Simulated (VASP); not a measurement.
# Al in VASP: further runs

The runs below take Al through single point, with PBE+D3(BJ), PBE.

All numbers are computed with VASP 6.6.1; they aren't measurements. Logs are shortened: lines on timing, memory, paths and dates and some standing lists are left out, and cuts for length are marked.

**1. The cell of the first run**

The cell holds a slab with vacuum, 4 atoms: a = 2.864 Å, b = 2.864 Å, c = 23.515 Å, α = 90.00°, β = 90.00°, γ = 60.00°.

**2. Single point, PBE+D3(BJ)**

INCAR reads:

```
SYSTEM = Al
ALGO     = Normal         ! electronic algorithm
EDIFF    = 1E-6           ! SCF threshold, eV
ENCUT    = 400            ! plane-wave cutoff, eV
GGA      = PE             ! functional
GGA_COMPAT= .FALSE.      
ISIF     = 2              ! what is computed and relaxed
ISMEAR   = 1              ! smearing method
IVDW     = 12             ! dispersion correction
LASPH    = .TRUE.         ! aspherical terms in the spheres
LCHARG   = .FALSE.        ! write CHGCAR
LREAL    = .FALSE.        ! projectors in reciprocal space
LWAVE    = .FALSE.        ! write WAVECAR
NBANDS   = 14             ! bands
NELM     = 120            ! most SCF steps
NELMDL   = -8           
PREC     = Accurate       ! precision mode
SIGMA    = 0.1            ! smearing width, eV
```

KPOINTS reads:

```
k-points
0
G
  3 3 1
  0 0 0
```

POSCAR reads:

```
Al
1.0
    2.8637824638      0.0000000000      0.0000000000
    1.4318912319      2.4801083646      0.0000000000
    0.0000000000      0.0000000000     23.5148057707
Al
4
Direct
    0.0000000000      0.0000000000      0.1063160000
    0.3333333300      0.3333333300      0.2057541400
    0.6661878400      0.6667217800      0.3023403500
   -0.0003285400     -0.0000776900      0.3996374800
```

Potentials or basis: VASP PAW PBE potentials, release 64 (Al).

Run with:

```sh
> cat potpaw_PBE.64/Al/POTCAR > POTCAR
> mpirun -np 1 vasp_std > vasp.out
```

OUTCAR:

```text
SYSTEM = Al
   EDIFF = 1E-6
   ENCUT = 400
   GGA = PE
   ISIF = 2
   ISMEAR = 1
   IVDW = 12
   LASPH = .TRUE.
   LREAL = .FALSE.
   NELM = 120
   NELMDL = -8
   PREC = Accurate
 IVDW          = 12

 ion  position               nearest neighbor table
   1  0.000  0.000  0.106-   2 2.86   2 2.86   2 2.86
   2  0.333  0.333  0.206-   3 2.81   3 2.81   3 2.81   1 2.86   1 2.86   1 2.86
   3  0.666  0.667  0.302-   2 2.81   2 2.81   2 2.81   4 2.82   4 2.82   4 2.82
   4  1.000  1.000  0.400-   3 2.82   3 2.82   3 2.82

  LATTYP: Found a hexagonal cell.
 ALAT       =     2.8637824638
 C/A-ratio  =     8.2111005524

  Lattice vectors:

 A1 = (  -1.4318912319,  -2.4801083646,   0.0000000000)
 A2 = (   2.8637824638,   0.0000000000,   0.0000000000)
 A3 = (   0.0000000000,   0.0000000000,  23.5148057707)

Analysis of symmetry for initial positions (statically):
=====================================================================
 Subroutine PRICEL returns:
 Original cell was already a primitive cell.

 Routine SETGRP: Setting up the symmetry group for a
 hexagonal supercell.

 Subroutine GETGRP returns: Found  1 space group operations
 (whereof  1 operations were pure point group operations)
 out of a pool of 24 trial point group operations.

The static configuration has the point symmetry C_1 .

Analysis of symmetry for dynamics (positions and initial velocities):
=====================================================================
 Subroutine PRICEL returns:
 Original cell was already a primitive cell.

 Routine SETGRP: Setting up the symmetry group for a
 hexagonal supercell.

 Subroutine GETGRP returns: Found  1 space group operations
 (whereof  1 operations were pure point group operations)
 out of a pool of 24 trial point group operations.

The dynamic configuration has the point symmetry C_1 .

 Subroutine INISYM returns: Found  1 space group operations
 (whereof  1 operations are pure point group operations),
 and found     1 'primitive' translations

----------------------------------------------------------------------------------------

                                     Primitive cell

  volume of cell :     167.0137

  direct lattice vectors                    reciprocal lattice vectors
     2.863782464  0.000000000  0.000000000     0.349188534 -0.201604094  0.000000000
     1.431891232  2.480108365  0.000000000     0.000000000  0.403208188  0.000000000
     0.000000000  0.000000000 23.514805771     0.000000000  0.000000000  0.042526398

  length of vectors
     2.863782464  2.863782464 23.514805771     0.403208188  0.403208188  0.042526398

  position of ions in fractional coordinates (direct lattice)
     0.000000000  0.000000000  0.106316000
     0.333333330  0.333333330  0.205754140
     0.666187840  0.666721780  0.302340350
     0.999671460  0.999922310  0.399637480

  ion indices of the primitive-cell ions
   primitive index   ion index
                 1           1
                 2           2
                 3           3
                 4           4

----------------------------------------------------------------------------------------

 KPOINTS: k-points

Automatic generation of k-mesh.
 Grid dimensions read from file:
 generate k-points for:    3    3    1

 Generating k-lattice:

  Cartesian coordinates                     Fractional coordinates (reciprocal lattice)
     0.116396178 -0.067201365  0.000000000     0.333333333  0.000000000  0.000000000
     0.000000000  0.134402729  0.000000000     0.000000000  0.333333333  0.000000000
     0.000000000  0.000000000  0.042526398     0.000000000  0.000000000  1.000000000

  Length of vectors
     0.134402729  0.134402729  0.042526398

  Shift w.r.t. Gamma in fractional coordinates (k-lattice)
     0.000000000  0.000000000  0.000000000

 Subroutine IBZKPT returns following result:
 ===========================================

 Found      5 irreducible k-points:

 Following reciprocal coordinates:
            Coordinates               Weight
  0.000000  0.000000  0.000000      1.000000
  0.333333  0.000000  0.000000      2.000000
  0.333333  0.333333  0.000000      2.000000
  0.000000  0.333333  0.000000      2.000000
 -0.333333  0.333333  0.000000      2.000000
   k-points           NKPTS =      5   k-points in BZ     NKDIM =      5   number of bands    NBANDS=     14
   number of dos      NEDOS =    301   number of ions     NIONS =      4
   total plane-waves  NPLWV =  64000
   dimension x,y,z NGX =    20 NGY =   20 NGZ =  160
   dimension x,y,z NGXF=    40 NGYF=   40 NGZF=  320
   ions per type =               4
   NGX,Y,Z   is equivalent  to a cutoff of  11.61, 11.61, 11.31 a.u.
   NGXF,Y,Z  is equivalent  to a cutoff of  23.22, 23.22, 22.62 a.u.
 SYSTEM =  Al
   PREC   = accura    normal or accurate (medium, high low for compatibility)
   ISTART =      0    job   : 0-new  1-cont  2-samecut
   ICHARG =      2    charge: 1-file 2-atom 10-const
   ISPIN  =      1    spin polarized calculation?
   LNONCOLLINEAR =      F non collinear calculations
   LSORBIT =      F    spin-orbit coupling
   LASPH  =      T    aspherical Exc in radial PAW
   ENCUT  =  400.0 eV  29.40 Ry    5.42 a.u.   4.67  4.67 38.35*2*pi/ulx,y,z
   NELM   =    120;   NELMIN=  2; NELMDL= -8     # of ELM steps
   EDIFF  = 0.1E-05   stopping-criterion for ELM
   LREAL  =      F    real-space projection
   EDIFFG = 0.1E-04   stopping-criterion for IOM
   NSW    =      0    number of steps for IOM
   IBRION =     -1    ionic relax: 0-MD 1-quasi-New 2-CG
   NFREE  =      0    steps in history (QN), initial steepest desc. (CG)
   ISIF   =      2    stress and relaxation
   ISYM   =      2    0-nonsym 1-usesym 2-fastsym
   POTIM  = 0.5000    time-step for ionic-motion
   TEBEG  =    0.0;   TEEND  =   0.0 temperature during run
   PSTRESS=    0.0 pullay stress
   NELECT =      12.0000    total number of electrons
   NUPDOWN=      -1.0000    fix difference up-down
   EMIN   =  10.00;   EMAX   =-10.00  energy-range for DOS
   EFERMI =   0.00;   METHOD = LEGACY
   ISMEAR =     1;   SIGMA  =   0.10  broadening in eV -4-tet -1-fermi 0-gaus
   EFERMI_NEDOS =   21; number of points for ismear=-14 and -15
   IALGO  =     38    algorithm
   IMIX   =      4    mixing-type and parameters
     AMIX     =   0.40;   BMIX     =  1.00
     AMIX_MAG =   1.60;   BMIX_MAG =  1.00
  volume/ion in A,a.u.               =      41.75       281.77
  Fermi-wavevector in a.u.,A,eV,Ry     =   0.680588  1.286126  6.302227  0.463201
  Thomas-Fermi vector in A             =   1.759123
   LORBIT       =      0    0 simple, 1 ext, 2 COOP (PROOUT), +10 PAW based schemes
   GGA     = PE    functional components
   LHFCALC =     F    Hartree Fock is set to
   AEXX    =    0.0000 exact exchange contribution
   IVDW    =    12    specifies the selected vdW correction
   LEPSILON=     F    determine dielectric tensor
   LRPA    =     F    only Hartree local field effects (RPA)
 non-spin polarized calculation
 Methfessel and Paxton  Order N= 1 SIGMA  =   0.10
  energy-cutoff  :      400.00
  volume of cell :      167.01
 maximum number of plane-waves:      3077
 NGX is ok and might be reduce to    20

 number of electron      12.0000000 magnetization

 Free energy of the ion-electron system (eV)
  ---------------------------------------------------
  ext. energy  EPLUGINS =         0.00000000
  ---------------------------------------------------
  free energy    TOTEN  =       -13.32774653 eV

  energy without entropy =      -13.30658487  energy(sigma->0) =      -13.32069264

 E-fermi :   0.3812     XC(G=0):  -4.8070

 val. band max:        0.1393660751   @ k =  -0.3333   0.3333   0.0000
 cond. band min:       0.3889662326   @ k =   0.3333   0.3333   0.0000
 fundamental gap:      0.2496001575
 Fermi energy:         0.3811776062

 k-point     1 :       0.0000    0.0000    0.0000
  band No.  band energies     occupation
      1     -10.0223      2.00000
      2      -9.0079      2.00000
      3      -7.3309      2.00000
      4      -5.0314      2.00000
      5      -2.5713      2.00000
      6       0.3941      0.78323
      7       2.9523      0.00000
      8       4.3771      0.00000
      9       4.7734      0.00000
     10       6.0077      0.00000
     11       6.1857      0.00000
     12       8.4312      0.00000
     13       8.4920      0.00000
     14      11.4369      0.00000

 k-point     2 :       0.3333    0.0000    0.0000
  band No.  band energies     occupation
      1      -7.3786      2.00000
      2      -6.3798      2.00000
      3      -4.7268      2.00000
      4      -2.4631      2.00000
      5      -0.1813      2.00000
      6       0.3891      0.86668
      7       1.3164     -0.00000
      8       2.8382      0.00000
      9       3.0788      0.00000
     10       5.0785      0.00000
     11       5.5507      0.00000
     12       7.0082      0.00000
     13       7.1411      0.00000
     14       7.3181      0.00000

 k-point     3 :       0.3333    0.3333    0.0000
  band No.  band energies     occupation
      1      -7.3786      2.00000
      2      -6.3798      2.00000
      3      -4.7268      2.00000
      4      -2.4632      2.00000
      5      -0.1810      2.00000
      6       0.3890      0.86862
      7       1.3165     -0.00000
      8       2.8383      0.00000
      9       3.0784      0.00000
     10       5.0789      0.00000
     11       5.5504      0.00000
     12       7.0082      0.00000
     13       7.1412      0.00000
     14       7.3181      0.00000

 k-point     4 :       0.0000    0.3333    0.0000
  band No.  band energies     occupation
      1      -7.3786      2.00000
      2      -6.3798      2.00000
      3      -4.7268      2.00000
      4      -2.4631      2.00000
      5      -0.1811      2.00000
      6       0.3890      0.86840
      7       1.3165     -0.00000
      8       2.8382      0.00000
      9       3.0786      0.00000
     10       5.0787      0.00000
     11       5.5506      0.00000
     12       7.0082      0.00000
     13       7.1412      0.00000
     14       7.3182      0.00000

 k-point     5 :      -0.3333    0.3333    0.0000
  band No.  band energies     occupation
      1      -2.3204      2.00000
      2      -2.2145      2.00000
      3      -2.2120      2.00000
      4      -1.3950      2.00000
      5      -1.3694      2.00000
      6      -1.2377      2.00000
      7       0.1199      2.00138
      8       0.1394      2.00331
      9       1.1126     -0.00000
     10       2.6357      0.00000
     11       2.9534      0.00000
     12       2.9850      0.00000
     13       4.5891      0.00000
     14       5.1676      0.00000

------------------------ aborting loop because EDIFF is reached ----------------------------------------

 Edisp (eV)   -1.02224

 E8    (eV) :    -0.4732

  FORCE on cell =-STRESS in cart. coord.  units (eV):
  Direction    XX          YY          ZZ          XY          YZ          ZX
  --------------------------------------------------------------------------------------
  -------------------------------------------------------------------------------------
  Total      -2.58075    -2.57770    -1.59456     0.00338     0.00038     0.00355
  in kB     -24.75741   -24.72811   -15.29675     0.03247     0.00363     0.03408
  external pressure =      -21.59 kB  Pullay stress =        0.00 kB

 VOLUME and BASIS-vectors are now :
 -----------------------------------------------------------------------------
  energy-cutoff  :      400.00
  volume of cell :      167.01
      direct lattice vectors                 reciprocal lattice vectors
     2.863782464  0.000000000  0.000000000     0.349188534 -0.201604094  0.000000000
     1.431891232  2.480108365  0.000000000     0.000000000  0.403208188  0.000000000
     0.000000000  0.000000000 23.514805771     0.000000000  0.000000000  0.042526398

 POSITION                                       TOTAL-FORCE (eV/Angst)
 -----------------------------------------------------------------------------------
      0.00000      0.00000      2.50000        -0.000299      0.000010      0.182978
      1.43189      0.82670      4.83827        -0.000822      0.000033      0.258848
      2.86249      1.65354      7.10947         0.000988     -0.000261     -0.376758
      4.29462      2.47992      9.39740         0.000133      0.000218     -0.065067
 -----------------------------------------------------------------------------------
    total drift:                                0.000000      0.000000      0.000025

  FREE ENERGIE OF THE ION-ELECTRON SYSTEM (eV)
  ---------------------------------------------------
  free  energy   TOTEN  =       -14.3499888081 eV

  energy  without entropy=      -14.3288271415  energy(sigma->0) =      -14.34293492
```

It took 38 s on 1 thread of Intel Xeon 8481C, shared host; peak memory 0.22 GiB.

Results:

* Free energy: -14.3500 eV
* Largest force: 0.377 eV/Å
* Band gap on the k mesh: zero (bands 6 and 7 overlap by 0.27 eV)
* Dispersion energy per atom: -0.256 eV

Forces on the atoms (eV/Å):
```
Al   0.000  0.000  0.183
Al  -0.001  0.000  0.259
Al   0.001  0.000 -0.377
Al   0.000  0.000 -0.065
```

Levels at points of the mesh, in eV from the Fermi level:
| k point | band 2 | band 3 | band 4 | band 5 | band 6 | band 7 | band 8 | band 9 |
| --- | --- | --- | --- | --- | --- | --- | --- | --- |
| (0.00, 0.00, 0.00) | -9.39 | -7.71 | -5.41 | -2.95 | 0.01 | 2.57 | 4.00 | 4.39 |

Caveat: the k points lie up to 0.84 Å⁻¹ apart, too coarse for converged energies, forces and pressures; there is no dipole correction, which matters where the two faces differ.

**3. Single point, PBE**

INCAR reads:

```
  PREC = Accurate
  ENCUT = 400
  EDIFF = 1E-6
  ISMEAR = 1
  SIGMA = 0.1
  LREAL = False
  LASPH = True
  NELM = 120
  ALGO = Normal
  ISIF = 2
  LWAVE = False
  LCHARG = False
  GGA = PE
  NBANDS = 14
  GGA_COMPAT = False
  NELMDL = -8
```

KPOINTS reads:

```
Automatic mesh
0
Gamma
  11 11 1
```

POSCAR: that of step 2 with these lines changed.

```diff
@@ -10,3 +10,3 @@
     0.3333333300      0.3333333300      0.2057541400
-    0.6661878400      0.6667217800      0.3023403500
-   -0.0003285400     -0.0000776900      0.3996374800
+    0.6661921800      0.6667211600      0.3023399700
+   -0.0003256000     -0.0000773000      0.3996360600
```

Potentials or basis: VASP PAW PBE potentials, release 64 (Al).

Run with:

```sh
> cat potpaw_PBE.64/Al/POTCAR > POTCAR
> mpirun -np 1 vasp_std > vasp.out
```

It took 3 min on 1 thread of Intel Xeon 8481C, shared host; peak memory 0.27 GiB.

Results (log left out):

| Quantity | Value |
| --- | --- |
| Free energy | -14.2018 eV |
| Largest force | 0.194 eV/Å |
| Band gap on the k mesh | zero (bands 6 and 7 overlap by 2.18 eV) |

Forces on the atoms (eV/Å):
```
Al   0.000  0.000  0.074
Al  -0.001  0.000 -0.194
Al   0.001  0.000  0.043
Al   0.000  0.000  0.077
```

Levels at points of the mesh, in eV from the Fermi level:
| k point | band 3 | band 4 | band 5 | band 6 | band 7 | band 8 | band 9 | band 10 |
| --- | --- | --- | --- | --- | --- | --- | --- | --- |
| (0.00, 0.00, 0.00) | -8.17 | -5.85 | -3.41 | -0.44 | 2.11 | 3.51 | 3.89 | 5.15 |

Caveat: there is no dipole correction, which matters where the two faces differ.

The gap in the log of VASP goes by the Fermi energy; the results here count the filled bands.